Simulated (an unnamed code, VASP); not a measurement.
## BeZn3Se4: VASP beside the unnamed code

```
Be Zn Se
1.0
     3.92130    0.06121   -0.03608
    -1.90765    3.38809   -0.00079
    -0.11913   -0.07180   12.91941
Be Zn Se
1 3 4
Cartesian
  -0.0044 2.2472 0.1661
  0.0859 2.2557 6.3944
  1.9723 1.1682 3.1684
  1.7711 0.9810 9.7092
  0.1223 2.3131 2.0953
  -0.2599 2.3706 8.8480
  2.0334 1.3246 5.5183
  1.8872 0.8675 12.4006
```

Change from the starting cell: cell x1, atoms moved at random (sigma 0.1 Å) and cell strained at random (1.5 %), then relaxed without symmetry.

Alike in both runs: task relaxation of cell and atoms; functional PBE; k mesh 6 × 6 × 1; occupations gaussian, width 0.1 eV; no spin polarisation.

|  | VASP | unnamed code |
| --- | --- | --- |
| version | VASP 6.6.1 | unnamed code |
| potentials or method | VASP PAW PBE potentials, release 64 (Be, Zn, Se) | scalar-relativistic, plane waves, PAW |
| plane-wave cutoff (eV) | 600 | 420 |
| valence electrons in the cell | 62 | 102 |

The unnamed code gave:

```
gap on the k mesh at the Fermi level, each at its own relaxed structure (eV)  : 1.60
relaxed volume (Å³/atom)                                                      : 22.00
relaxed length of the cell vector where the two differ most in proportion (Å) : 3.950
```

**Question.** Which values does VASP return?

**Answer.** gap on the k mesh at the Fermi level, each at its own relaxed structure (eV): 1.58; relaxed volume (Å³/atom): 22.09; relaxed length of the cell vector where the two differ most in proportion (Å): 3.956.

VASP's potentials hold 62 valence electrons a cell and the unnamed code's 102, so a difference there can come from the potentials and not from the codes.

The k mesh is coarse, so the values compare programs but aren't converged.

How long it took:

- unnamed code: 15 s of wall time on 4 threads of an Intel Xeon 6975P-C (Granite Rapids), started by `dft run input.yaml --threads 4 --pin off --max-ram 8192MiB --backend cpu --events-out ev --progress --plain --runs-dir out`.

Each time is that of a single run on a host shared with other jobs, which can slow it. The unnamed code's time covers its whole relaxation, of 5 steps. The unnamed code was a development build.
